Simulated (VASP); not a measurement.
# Tc (Im-3m) in VASP: further runs, part 2 of 2

VASP 6.6.1. Earlier steps stand in the parts before.

## (3) Single point, LDA, non-collinear spin, zero start, spin-orbit coupling

INCAR

```
SYSTEM = Tc
  PREC = Accurate
  ENCUT = 520
  EDIFF = 1E-7
  ISMEAR = 0
  SIGMA = 0.05
  LREAL = .FALSE.
  LASPH = .TRUE.
  NELM = 150
  ALGO = Normal
  ISIF = 2
  LWAVE = .FALSE.
  LCHARG = .TRUE.
  MAGMOM = 0 0 0
  LORBIT = 11
  LSORBIT = .TRUE.
  GGA_COMPAT = .FALSE.
  LORBMOM = .TRUE.
  LMAXMIX = 4
  GGA = CA
  LVHAR = .TRUE.
  NBANDS = 24
```

KPOINTS

```
regular mesh
0
G
  20 20 20
  0 0 0
```

POSCAR

```
Tc
1.0
   -1.5401792770      1.5401792770      1.5401792770
    1.5401792770     -1.5401792770      1.5401792770
    1.5401792770      1.5401792770     -1.5401792770
Tc
1
Direct
    0.0000000000      0.0000000000      0.0000000000
```

Potentials or basis: VASP PAW LDA potentials, release 64 (Tc_pv).

Run with:

```sh
> cat potpaw_LDA.64/Tc_pv/POTCAR > POTCAR
> mpirun -np 1 vasp_ncl > vasp.out
```

OUTCAR:

```text
SYSTEM = Tc
   PREC = Accurate
   ENCUT = 520
   EDIFF = 1E-7
   ISMEAR = 0
   LREAL = .FALSE.
   LASPH = .TRUE.
   NELM = 150
   ISIF = 2
   LORBIT = 11
   LSORBIT = .TRUE.
   GGA = CA

 ion  position               nearest neighbor table
   1  0.000  0.000  0.000-

  LATTYP: Found a body centered cubic cell.
 ALAT       =     3.0803585540

  Lattice vectors:

 A1 = (  -1.5401792770,   1.5401792770,   1.5401792770)
 A2 = (   1.5401792770,  -1.5401792770,   1.5401792770)
 A3 = (   1.5401792770,   1.5401792770,  -1.5401792770)

Analysis of symmetry for initial positions (statically):
=====================================================================
 Subroutine PRICEL returns:
 Original cell was already a primitive cell.

 Routine SETGRP: Setting up the symmetry group for a
 body centered cubic supercell.

 Subroutine GETGRP returns: Found 48 space group operations
 (whereof 48 operations were pure point group operations)
 out of a pool of 48 trial point group operations.

The static configuration has the point symmetry O_h .

Analysis of symmetry for dynamics (positions and initial velocities):
=====================================================================
 Subroutine PRICEL returns:
 Original cell was already a primitive cell.

 Routine SETGRP: Setting up the symmetry group for a
 body centered cubic supercell.

 Subroutine GETGRP returns: Found 48 space group operations
 (whereof 48 operations were pure point group operations)
 out of a pool of 48 trial point group operations.

The dynamic configuration has the point symmetry O_h .

Analysis of structural, dynamic, and magnetic symmetry:
=====================================================================
 Subroutine PRICEL returns:
 Original cell was already a primitive cell.

 Routine SETGRP: Setting up the symmetry group for a
 body centered cubic supercell.

 Subroutine GETGRP returns: Found 48 space group operations
 (whereof 48 operations were pure point group operations)
 out of a pool of 48 trial point group operations.

The overall configuration has the point symmetry O_h .

 Subroutine INISYM returns: Found 48 space group operations
 (whereof 48 operations are pure point group operations),
 and found     1 'primitive' translations

----------------------------------------------------------------------------------------

                                     Primitive cell

  volume of cell :      14.6142

  direct lattice vectors                    reciprocal lattice vectors
    -1.540179277  1.540179277  1.540179277     0.000000000  0.324637532  0.324637532
     1.540179277 -1.540179277  1.540179277     0.324637532  0.000000000  0.324637532
     1.540179277  1.540179277 -1.540179277     0.324637532  0.324637532  0.000000000

  length of vectors
     2.667668761  2.667668761  2.667668761     0.459106801  0.459106801  0.459106801

  position of ions in fractional coordinates (direct lattice)
     0.000000000  0.000000000  0.000000000

  ion indices of the primitive-cell ions
   primitive index   ion index
                 1           1

----------------------------------------------------------------------------------------

 KPOINTS: regular mesh

Automatic generation of k-mesh.
 Grid dimensions read from file:
[... 89 lines left out ...]
   LORBIT       =     11    0 simple, 1 ext, 2 COOP (PROOUT), +10 PAW based schemes
   GGA     = CA    functional components
   LHFCALC =     F    Hartree Fock is set to
   AEXX    =    0.0000 exact exchange contribution
   IVDW    =     0    specifies the selected vdW correction
   LEPSILON=     F    determine dielectric tensor
   LRPA    =     F    only Hartree local field effects (RPA)
 Gauss-broadening in eV      SIGMA  =   0.05
  energy-cutoff  :      520.00
  volume of cell :       14.61
 maximum number of plane-waves:       840
   NGX =  9   NGY =  9   NGZ =  9

 number of electron      13.0000000 magnetization       0.0000000      0.0000000      0.0000000

 number of electron      13.0000002 magnetization       0.0000000      0.0000000     -0.0000000

 number of electron      13.0000002 magnetization      -0.0000000     -0.0000000      0.0000000

 Free energy of the ion-electron system (eV)
  ---------------------------------------------------
  ext. energy  EPLUGINS =         0.00000000
  ---------------------------------------------------
  free energy    TOTEN  =       -11.52918736 eV

  energy without entropy =      -11.52745011  energy(sigma->0) =      -11.52831873

 E-fermi :  12.7769     XC(G=0): -13.9120

 val. band max:       12.7764696103   @ k =  -0.4000   0.5000   0.2000
 cond. band min:      12.7829460760   @ k =  -0.4500   0.4500   0.1000
 fundamental gap:      0.0064764657
 Fermi energy:        12.7768948309

 k-point     1 :       0.0000    0.0000    0.0000
  band No.  band energies     occupation
      1     -27.8630      1.00000
      2     -27.8630      1.00000
      3     -24.9005      1.00000
      4     -24.9005      1.00000
      5     -24.9005      1.00000
      6     -24.9005      1.00000
[... 637 lines left out ...]
     23      32.8602      0.00000
     24      32.8602      0.00000

 [... further k-points ...]
[... 5 lines left out ...]
  --------------------------------------------------------------------------------------
  -------------------------------------------------------------------------------------
  Total       -1.2997907     -1.2997907     -1.2997907      0.0000000      0.0000000      0.0000000
  in kB     -142.4984704   -142.4984704   -142.4984704      0.0000000      0.0000000      0.0000000
  external PRESSURE =    -142.4984704 kB  Pullay stress =       0.0000000 kB

 VOLUME and BASIS-vectors are now :
 -----------------------------------------------------------------------------
  energy-cutoff  :      520.00
  volume of cell :       14.61
      direct lattice vectors                 reciprocal lattice vectors
    -1.540179277  1.540179277  1.540179277     0.000000000  0.324637532  0.324637532
     1.540179277 -1.540179277  1.540179277     0.324637532  0.000000000  0.324637532
     1.540179277  1.540179277 -1.540179277     0.324637532  0.324637532  0.000000000

 POSITION                                       TOTAL-FORCE (eV/Angst)
 -----------------------------------------------------------------------------------
      0.00000      0.00000      0.00000         0.000000     -0.000000     -0.000000
 -----------------------------------------------------------------------------------
    total drift:                                0.000000      0.000000      0.000000

  FREE ENERGIE OF THE ION-ELECTRON SYSTEM (eV)
  ---------------------------------------------------
  free  energy   TOTEN  =       -11.5291873571 eV

  energy  without entropy=      -11.5274501064  energy(sigma->0) =      -11.52831873

 orbital moment (x)

 # of ion     p       d       tot
 ----------------------------------------
  1         0.000  -0.000  -0.000
 ----------------------------------------
            0.000  -0.000  -0.000

 orbital moment (y)

 # of ion     p       d       tot
 ----------------------------------------
  1         0.000   0.000   0.000
 ----------------------------------------
            0.000   0.000   0.000

 orbital moment (z)

 # of ion     p       d       tot
 ----------------------------------------
  1         0.000  -0.000  -0.000
 ----------------------------------------
            0.000  -0.000  -0.000

 Spin-Orbit-Coupling matrix elements

 Ion:    1  E_soc:     -0.1992004
 l=   1
     0.0000000    -0.0269381    -0.0269381
    -0.0269381     0.0000000    -0.0269381
    -0.0269381    -0.0269381     0.0000000
 l=   2
     0.0000000    -0.0011412     0.0000000    -0.0011412    -0.0051208
    -0.0011412     0.0000000    -0.0038406    -0.0011412    -0.0012802
     0.0000000    -0.0038406     0.0000000    -0.0038406     0.0000000
    -0.0011412    -0.0011412    -0.0038406     0.0000000    -0.0012802
    -0.0051208    -0.0012802     0.0000000    -0.0012802     0.0000000
 l=   3
     0.0000000     0.0000000     0.0000000     0.0000000     0.0000000     0.0000000     0.0000000
     0.0000000     0.0000000     0.0000000     0.0000000     0.0000000     0.0000000     0.0000000
     0.0000000     0.0000000     0.0000000     0.0000000     0.0000000     0.0000000     0.0000000
     0.0000000     0.0000000     0.0000000     0.0000000     0.0000000     0.0000000     0.0000000
     0.0000000     0.0000000     0.0000000     0.0000000     0.0000000     0.0000000     0.0000000
     0.0000000     0.0000000     0.0000000     0.0000000     0.0000000     0.0000000     0.0000000
     0.0000000     0.0000000     0.0000000     0.0000000     0.0000000     0.0000000     0.0000000

 total charge

# of ion       s       p       d       tot
------------------------------------------
    1        0.464   6.495   5.067  12.026

 magnetization (x)

# of ion       s       p       d       tot
------------------------------------------
    1        0.000  -0.000  -0.000   0.000

 magnetization (y)

# of ion       s       p       d       tot
------------------------------------------
    1       -0.000  -0.000  -0.000  -0.000

 magnetization (z)

# of ion       s       p       d       tot
------------------------------------------
    1        0.000  -0.000   0.000   0.000
```

stdout:

```text
POSCAR found type information on POSCAR Tc
 POSCAR found :  1 types and       1 ions
 scaLAPACK will be used
 LDA part: xc-table for (Slater(with rela. corr.)+CA(PZ))
 , standard interpolation
 POSCAR, INCAR and KPOINTS ok, starting setup
 FFT: planning ... GRIDC
 FFT: planning ... GRID_SOFT
 FFT: planning ... GRID
 WAVECAR not read
 entering main loop
```

Run time: 2.2 min. Hardware: 1 thread of Intel Xeon Platinum 8488C (Sapphire Rapids), shared host; peak memory 0.24 GiB.

What came out:

```yaml
Free_energy: -11.5292 eV
Pressure: -14.2 GPa
Net_moment: 0.00 μB per cell
Valence_electrons_inside_the_program's_atomic_spheres: Tc 12.03
```

Moments on the atoms (μB; x, y, z):
```
Tc  0.00 0.00 0.00
```

Caveat: the cell stands under tension.

## (4) Single point, PBE+D3(BJ), non-collinear spin, zero start, spin-orbit coupling

INCAR

```
PREC = Accurate
ENCUT = 520
EDIFF = 1E-6
ISMEAR = 0
SIGMA = 0.05
LREAL = F
LASPH = T
NELM = 150
ALGO = Normal
ISIF = 2
LWAVE = F
LCHARG = F
MAGMOM = 0 0 0
LORBIT = 11
LSORBIT = T
GGA_COMPAT = F
LORBMOM = T
LMAXMIX = 4
GGA = PE
IVDW = 12
NBANDS = 24
```

KPOINTS

```
Automatic mesh
0
Gamma
  20 20 20
```

POSCAR is that of step 3.

Potentials or basis: VASP PAW PBE potentials, release 64 (Tc_pv).

Run with:

```sh
> cat potpaw_PBE.64/Tc_pv/POTCAR > POTCAR
> mpirun -np 1 vasp_ncl > vasp.out
```

Wall time 2.1 min (1 thread of Intel Xeon Platinum 8488C (Sapphire Rapids), shared host); peak memory 0.26 GiB.

The run converged. Its results:

- Free energy: -10.8210 eV
- Pressure: -7.7 GPa
- Net moment: 0.00 μB per cell
- Valence electrons inside the program's atomic spheres: Tc 12.02
- Dispersion energy per atom: -0.622 eV

Moments on the atoms (μB; x, y, z):
```
Tc  0.00 0.00 0.00
```

Caveat: the cell stands under tension.

## (5) The runs side by side

```tsv
level	potentials or basis	pressure (GPa)	moment (μB)
PBE	VASP PAW PBE potentials, release 64 (Tc_pv)	-0.6	0.00
LDA	VASP PAW LDA potentials, release 64 (Tc_pv)	-14.2	0.00
PBE+D3(BJ)	VASP PAW PBE potentials, release 64 (Tc_pv)	-7.7	0.00
```

Alike in all rows: task single point; spin non-collinear, zero start, SOC; cell as given; k mesh 20 × 20 × 20; cutoff (eV) 520; smearing gaussian 0.05 eV.

Caveats: the cell stands under tension (at least some runs).

Total energies depend on the potentials used, so only differences within one code and one set of settings carry meaning.
